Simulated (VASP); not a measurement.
# Si2Mo (I4/mmm) in VASP: single point with PBE

Aim: the single point of Si2Mo with PBE.

All numbers are computed with VASP 6.6.1; they aren't measurements. Logs are shortened: lines on timing, memory, paths and dates and some standing lists are left out, and cuts for length are marked.

### Step 1. The cell of the first run

The structure is tetragonal, space group I4/mmm (No. 139). The conventional cell has a = 3.205 Å, b = 3.205 Å, c = 7.845 Å, α = 90.00°, β = 90.00°, γ = 90.00°. Within 3.4 Å of Mo (site symmetry 4/mmm) lie 10 Si at 2.61 to 2.63 Å and 4 Mo at 3.21 Å. Within 3.4 Å of Si (site symmetry 4mm) lie 9 Si at 2.59 to 3.21 Å and 5 Mo at 2.61 to 2.63 Å.

### Step 2. Single point, PBE

The input, INCAR:

```
SYSTEM = Si2Mo
PREC = Accurate
ENCUT = 520
EDIFF = 1E-6
ISMEAR = 0
SIGMA = 0.03
LREAL = .False.
LASPH = .True.
NELM = 100
ALGO = Normal
ISIF = 2
LWAVE = .False.
LCHARG = .True.
GGA = PE
LELF = .True.
LVHAR = .True.
NBANDS = 18
```

The input, KPOINTS:

```
Automatic mesh
0
Gamma
  18 18 18
  0 0 0
```

The input, POSCAR:

```
Si2Mo
1.0
   -1.6025950000      1.6025950000      3.9223050000
    1.6025950000     -1.6025950000      3.9223050000
    1.6025950000      1.6025950000     -3.9223050000
Mo Si
1 2
Direct
    0.0000000000      0.0000000000      0.0000000000
    0.3349700000      0.3349700000      0.0000000000
    0.6650300000      0.6650300000      0.0000000000
```

Potentials or basis: VASP PAW PBE potentials, release 64 (Mo_sv, Si).

Launch:

```bash
cat potpaw_PBE.64/Mo_sv/POTCAR potpaw_PBE.64/Si/POTCAR > POTCAR
mpirun -np 1 vasp_std > vasp.out
```

OUTCAR:

```text
SYSTEM = Si2Mo
   PREC = Accurate
   ENCUT = 520
   EDIFF = 1E-6
   ISMEAR = 0
   LREAL = .False.
   LASPH = .True.
   NELM = 100
   ISIF = 2
   GGA = PE

 ion  position               nearest neighbor table
   1  0.000  0.000  0.000-   3 2.61   3 2.61   3 2.61   2 2.61   3 2.61   2 2.61   2 2.61   2 2.61
                             2 2.63   3 2.63
   2  0.335  0.335  0.000-   3 2.59   1 2.61   1 2.61   1 2.61   1 2.61   1 2.63   3 2.63   3 2.63
                             3 2.63   3 2.63
   3  0.665  0.665  0.000-   2 2.59   1 2.61   1 2.61   1 2.61   1 2.61   1 2.63   2 2.63   2 2.63
                             2 2.63   2 2.63

  LATTYP: Found a body centered tetragonal cell.
 ALAT       =     3.2051900000
 C/A-ratio  =     2.4474711328

  Lattice vectors:

 A1 = (  -1.6025950000,   1.6025950000,   3.9223050000)
 A2 = (   1.6025950000,  -1.6025950000,   3.9223050000)
 A3 = (   1.6025950000,   1.6025950000,  -3.9223050000)

Analysis of symmetry for initial positions (statically):
=====================================================================
 Subroutine PRICEL returns:
 Original cell was already a primitive cell.

 Routine SETGRP: Setting up the symmetry group for a
 body centered tetragonal supercell.

 Subroutine GETGRP returns: Found 16 space group operations
 (whereof 16 operations were pure point group operations)
 out of a pool of 16 trial point group operations.

The static configuration has the point symmetry D_4h.

Analysis of symmetry for dynamics (positions and initial velocities):
=====================================================================
 Subroutine PRICEL returns:
 Original cell was already a primitive cell.

 Routine SETGRP: Setting up the symmetry group for a
 body centered tetragonal supercell.

 Subroutine GETGRP returns: Found 16 space group operations
 (whereof 16 operations were pure point group operations)
 out of a pool of 16 trial point group operations.

The dynamic configuration has the point symmetry D_4h.

 Subroutine INISYM returns: Found 16 space group operations
 (whereof 16 operations are pure point group operations),
 and found     1 'primitive' translations

----------------------------------------------------------------------------------------

                                     Primitive cell

  volume of cell :      40.2948

  direct lattice vectors                    reciprocal lattice vectors
    -1.602595000  1.602595000  3.922305000     0.000000000  0.311993985  0.127476063
     1.602595000 -1.602595000  3.922305000     0.311993985  0.000000000  0.127476063
     1.602595000  1.602595000 -3.922305000     0.311993985  0.311993985  0.000000000

  length of vectors
     4.530021852  4.530021852  4.530021852     0.337031739  0.337031739  0.441226125

  position of ions in fractional coordinates (direct lattice)
     0.000000000  0.000000000  0.000000000
     0.334970000  0.334970000  0.000000000
     0.665030000  0.665030000  0.000000000

  ion indices of the primitive-cell ions
   primitive index   ion index
                 1           1
                 2           2
                 3           3

----------------------------------------------------------------------------------------

 KPOINTS: Automatic mesh

Automatic generation of k-mesh.
 Grid dimensions read from file:
 generate k-points for:   18   18   18

 Generating k-lattice:

  Cartesian coordinates                     Fractional coordinates (reciprocal lattice)
     0.000000000  0.017332999  0.007082004     0.055555556 -0.000000000  0.000000000
     0.017332999  0.000000000  0.007082004    -0.000000000  0.055555556  0.000000000
     0.017332999  0.017332999  0.000000000     0.000000000  0.000000000  0.055555556

  Length of vectors
     0.018723986  0.018723986  0.024512562

  Shift w.r.t. Gamma in fractional coordinates (k-lattice)
     0.000000000  0.000000000  0.000000000

 Subroutine IBZKPT returns following result:
 ===========================================

 Found    480 irreducible k-points:

 Following reciprocal coordinates:
            Coordinates               Weight
  0.000000  0.000000  0.000000      1.000000
  0.055556  0.000000 -0.000000      8.000000
  0.111111  0.000000 -0.000000      8.000000
  0.166667  0.000000  0.000000      8.000000
  0.222222  0.000000 -0.000000      8.000000
  0.277778  0.000000 -0.000000      8.000000
[... 16 lines left out ...]
 -0.277778  0.055556  0.000000     16.000000
 -0.222222  0.055556  0.000000     16.000000
 [... further k-points ...]
   k-points           NKPTS =    480   k-points in BZ     NKDIM =    480   number of bands    NBANDS=     18
   number of dos      NEDOS =    301   number of ions     NIONS =      3
   total plane-waves  NPLWV =  46656
   dimension x,y,z NGX =    36 NGY =   36 NGZ =   36
   dimension x,y,z NGXF=    72 NGYF=   72 NGZF=   72
   ions per type =               1   2
   NGX,Y,Z   is equivalent  to a cutoff of  13.21, 13.21, 13.21 a.u.
   NGXF,Y,Z  is equivalent  to a cutoff of  26.42, 26.42, 26.42 a.u.
 SYSTEM =  Si2Mo
   PREC   = accura    normal or accurate (medium, high low for compatibility)
   ISTART =      0    job   : 0-new  1-cont  2-samecut
   ICHARG =      2    charge: 1-file 2-atom 10-const
   ISPIN  =      1    spin polarized calculation?
   LNONCOLLINEAR =      F non collinear calculations
   LSORBIT =      F    spin-orbit coupling
   LASPH  =      T    aspherical Exc in radial PAW
   ENCUT  =  520.0 eV  38.22 Ry    6.18 a.u.   8.42  8.42  8.42*2*pi/ulx,y,z
   NELM   =    100;   NELMIN=  2; NELMDL= -5     # of ELM steps
   EDIFF  = 0.1E-05   stopping-criterion for ELM
   LREAL  =      F    real-space projection
   EDIFFG = 0.1E-04   stopping-criterion for IOM
   NSW    =      0    number of steps for IOM
   IBRION =     -1    ionic relax: 0-MD 1-quasi-New 2-CG
   NFREE  =      0    steps in history (QN), initial steepest desc. (CG)
   ISIF   =      2    stress and relaxation
   ISYM   =      2    0-nonsym 1-usesym 2-fastsym
   POTIM  = 0.5000    time-step for ionic-motion
   TEBEG  =    0.0;   TEEND  =   0.0 temperature during run
   PSTRESS=    0.0 pullay stress
   NELECT =      22.0000    total number of electrons
   NUPDOWN=      -1.0000    fix difference up-down
   EMIN   =  10.00;   EMAX   =-10.00  energy-range for DOS
   EFERMI =   0.00;   METHOD = LEGACY
   ISMEAR =     0;   SIGMA  =   0.03  broadening in eV -4-tet -1-fermi 0-gaus
   EFERMI_NEDOS =   21; number of points for ismear=-14 and -15
   IALGO  =     38    algorithm
   IMIX   =      4    mixing-type and parameters
     AMIX     =   0.40;   BMIX     =  1.00
     AMIX_MAG =   1.60;   BMIX_MAG =  1.00
  volume/ion in A,a.u.               =      13.43        90.64
  Fermi-wavevector in a.u.,A,eV,Ry     =   1.338031  2.528511 24.358867  1.790326
  Thomas-Fermi vector in A             =   2.466533
   LORBIT       =      0    0 simple, 1 ext, 2 COOP (PROOUT), +10 PAW based schemes
   GGA     = PE    functional components
   LHFCALC =     F    Hartree Fock is set to
   AEXX    =    0.0000 exact exchange contribution
   IVDW    =     0    specifies the selected vdW correction
   LEPSILON=     F    determine dielectric tensor
   LRPA    =     F    only Hartree local field effects (RPA)
 non-spin polarized calculation
 Gauss-broadening in eV      SIGMA  =   0.03
  energy-cutoff  :      520.00
  volume of cell :       40.29
 maximum number of plane-waves:      1108
 NGX is ok and might be reduce to    36

 number of electron      22.0000000 magnetization

 Free energy of the ion-electron system (eV)
  ---------------------------------------------------
  ext. energy  EPLUGINS =         0.00000000
  ---------------------------------------------------
  free energy    TOTEN  =       -23.25805985 eV

  energy without entropy =      -23.25792036  energy(sigma->0) =      -23.25799011

 E-fermi :  12.2428     XC(G=0): -12.4208

 val. band max:       12.2335827565   @ k =   0.0556   0.0556  -0.0000
 cond. band min:      12.2442088822   @ k =  -0.1111  -0.1111   0.0556
 fundamental gap:      0.0106261257
 Fermi energy:        12.2427903592

 k-point     1 :       0.0000    0.0000    0.0000
  band No.  band energies     occupation
      1     -48.4872      2.00000
      2     -22.6362      2.00000
      3     -22.5633      2.00000
      4     -22.5633      2.00000
      5      -1.1726      2.00000
      6       5.8626      2.00000
[... 10 lines left out ...]
     17      17.3443      0.00000
     18      17.3443      0.00000

 k-point     2 :       0.0556    0.0000   -0.0000
  band No.  band energies     occupation
      1     -48.4867      2.00000
      2     -22.6356      2.00000
      3     -22.5711      2.00000
      4     -22.5626      2.00000
      5      -1.1164      2.00000
      6       5.8662      2.00000
[... 10 lines left out ...]
     17      17.3797      0.00000
     18      17.7134      0.00000

 k-point     3 :       0.1111    0.0000   -0.0000
  band No.  band energies     occupation
      1     -48.4851      2.00000
      2     -22.6340      2.00000
      3     -22.5934      2.00000
      4     -22.5605      2.00000
      5      -0.9492      2.00000
      6       5.8663      2.00000
[... 10 lines left out ...]
     17      17.5637      0.00000
     18      18.5211      0.00000

 k-point     4 :       0.1667    0.0000    0.0000
  band No.  band energies     occupation
      1     -48.4827      2.00000
      2     -22.6319      2.00000
      3     -22.6270      2.00000
      4     -22.5574      2.00000
      5      -0.6747      2.00000
      6       5.8224      2.00000
[... 375 lines left out ...]
      4     -22.5527      2.00000
      5       0.6840      2.00000
      6       4.8836      2.00000
[... 10 lines left out ...]
     17      19.3310      0.00000
     18      20.6963      0.00000

 k-point    23 :      -0.2778    0.0556    0.0000
  band No.  band energies     occupation
      1     -48.4760      2.00000
      2     -22.7119      2.00000
      3     -22.6231      2.00000
      4     -22.5567      2.00000
      5       0.1459      2.00000
      6       5.4824      2.00000
[... 10 lines left out ...]
     17      19.0940      0.00000
     18      20.4974      0.00000

 k-point    24 :      -0.2222    0.0556    0.0000
  band No.  band energies     occupation
      1     -48.4792      2.00000
      2     -22.6681      2.00000
      3     -22.6265      2.00000
      4     -22.5609      2.00000
      5      -0.3083      2.00000
      6       5.9108      2.00000
[... 10 lines left out ...]
     17      18.4523      0.00000
     18      20.6501      0.00000

 [... further k-points ...]

------------------------ aborting loop because EDIFF is reached ----------------------------------------

  FORCE on cell =-STRESS in cart. coord.  units (eV):
  Direction    XX          YY          ZZ          XY          YZ          ZX
  --------------------------------------------------------------------------------------
  -------------------------------------------------------------------------------------
  Total        0.6020554      0.6020554      0.6611112      0.0000000     -0.0000000     -0.0000000
  in kB       23.9385672     23.9385672     26.2867064      0.0000000     -0.0000000     -0.0000000
  external PRESSURE =      24.7212802 kB  Pullay stress =       0.0000000 kB

 VOLUME and BASIS-vectors are now :
 -----------------------------------------------------------------------------
  energy-cutoff  :      520.00
  volume of cell :       40.29
      direct lattice vectors                 reciprocal lattice vectors
    -1.602595000  1.602595000  3.922305000     0.000000000  0.311993985  0.127476063
     1.602595000 -1.602595000  3.922305000     0.311993985  0.000000000  0.127476063
     1.602595000  1.602595000 -3.922305000     0.311993985  0.311993985  0.000000000

 POSITION                                       TOTAL-FORCE (eV/Angst)
 -----------------------------------------------------------------------------------
      0.00000      0.00000      0.00000         0.000000      0.000000     -0.000000
      0.00000      0.00000      2.62771        -0.000000     -0.000000     -0.010214
      0.00000      0.00000      5.21690         0.000000      0.000000      0.010214
 -----------------------------------------------------------------------------------
    total drift:                                0.000000      0.000000     -0.000000

  FREE ENERGIE OF THE ION-ELECTRON SYSTEM (eV)
  ---------------------------------------------------
  free  energy   TOTEN  =       -23.2580598541 eV

  energy  without entropy=      -23.2579203648  energy(sigma->0) =      -23.25799011
```

Wall time 3.8 min (1 thread of Intel Xeon 6975P-C (Granite Rapids), shared host); peak memory 0.45 GiB.

Results:

* Free energy: -23.2581 eV
* Pressure: 2.5 GPa
* Largest force: 0.010 eV/Å
* Band gap on the k mesh: zero (bands 11 and 12 overlap by 0.95 eV)

Forces on the atoms (eV/Å):
```
Mo   0.000  0.000  0.000
Si   0.000  0.000 -0.010
Si   0.000  0.000  0.010
```
